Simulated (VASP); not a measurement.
Ir, 1 atom in the cell. The structure is cubic, space group Fm-3m (No. 225). Conventional cell: a = 3.876 Å, b = 3.876 Å, c = 3.876 Å, α = 90.00°, β = 90.00°, γ = 90.00°. Ir (site symmetry m-3m) has 12 Ir at 2.74 Å within 3.6 Å. 

```yaml
Program: VASP 6.6.1
Task: single point
Functional: r2SCAN
Potentials_or_basis: VASP PAW PBE potentials, release 64 (Ir)
Cutoff: 550 eV
k_mesh: 20 × 20 × 20
Occupations: gaussian, width 0.05 eV
Spin: no spin polarisation
Dipole_correction: no
Further_INCAR_settings: ALGO = Normal; EDIFF = 1e-06; NBANDS = 10
```

Potentials or basis: VASP PAW PBE potentials, release 64 (Ir).

The run is started by

```bash
$ cat potpaw_PBE.64/Ir/POTCAR > POTCAR
$ cp INCAR.step1 INCAR
$ mpirun -np 1 vasp_std > vasp.out
$ cp INCAR.step2 INCAR
$ mpirun -np 1 vasp_std > vasp.out
```

Hardware: 1 thread of Intel Xeon 8481C (shared host).

Problem. Estimate the wall time of this run.

Solution. Run time: 2.4 min on 1 thread of Intel Xeon 8481C, with other jobs on the host, peak memory 0.18 GiB. Counts: k points 256.
